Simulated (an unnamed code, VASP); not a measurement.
**Re in VASP and in the unnamed code**

INCAR

```
SYSTEM = Re
ALGO = Normal
EDIFF = 1E-6
ENCUT = 520
GGA = CA
ISIF = 2
ISMEAR = -1
LASPH = .TRUE.
LCHARG = .FALSE.
LREAL = .FALSE.
LWAVE = .FALSE.
NBANDS = 10
NELM = 60
PREC = Accurate
SIGMA = 0.1
```

File KPOINTS:

```
k-points
0
G
  16 16 16
  0 0 0
```

POSCAR

```
Re
1.0
   -1.5746345913      1.5746345913      1.5746345913
    1.5746345913     -1.5746345913      1.5746345913
    1.5746345913      1.5746345913     -1.5746345913
Re
1
Direct
    0.0000000000      0.0000000000      0.0000000000
```

Input for the unnamed code:

```yaml
crystal:
  lattice:
    - [-1.5746345913, 1.5746345913, 1.5746345913]
    - [1.5746345913, -1.5746345913, 1.5746345913]
    - [1.5746345913, 1.5746345913, -1.5746345913]
  atoms:
    - { symbol: Re, position: [0.0, 0.0, 0.0] }
hamiltonian:
  xc: lda
  pseudopotentials:
    kind: paw
    paw:
      Re: "pseudopotentials/Re.paw"
basis:
  ecutwfc: 420
  fft_grid_basis: typed
kpoints:
  mp_grid: { grid: [16, 16, 16], shift: [0, 0, 0] }
magnetization:
  spin_polarized: false
scf:
  occupations: { method: fermi_dirac, width: 0.1 }
  lower_state_search: "off"
output:
  stress: true
```

Alike in both runs: task single point; functional LDA; k mesh 16 × 16 × 16; occupations fermi-dirac, width 0.1 eV; no spin polarisation.

|  | VASP | unnamed code |
| --- | --- | --- |
| version | VASP 6.6.1 | unnamed code |
| potentials or method | VASP PAW LDA potentials, release 64 (Re), cutoff 520 eV | plane waves (420 eV) with PAW, scalar-relativistic |
| valence electrons in the cell | 7 | 15 |

|  | VASP | unnamed code | unnamed code less VASP |
| --- | --- | --- | --- |
| pressure (GPa) | -24.6 | -25.3 | -0.69 |

LDA's correlation is that of Perdew and Zunger in VASP and of Perdew and Wang (1992) in the unnamed code. VASP's potentials hold 7 valence electrons a cell and the unnamed code's 15, so a difference there can come from the potentials and not from the codes.

Neither program's run includes spin-orbit coupling.

Run times:

|  | VASP | unnamed code |
| --- | --- | --- |
| wall time | not given | 0.92 s |
| run on | 1 core | 2 threads |
| processor | Intel Xeon Platinum 8488C (Sapphire Rapids) | Arm Neoverse V1 |
| launch command | `mpirun -np 1 vasp_std > vasp.out` | not recorded |

Each time is that of a single run on a host shared with other jobs, which can slow it. A run may also have computed things that aren't shown. The unnamed code was a development build. These times show the scale of the cost.
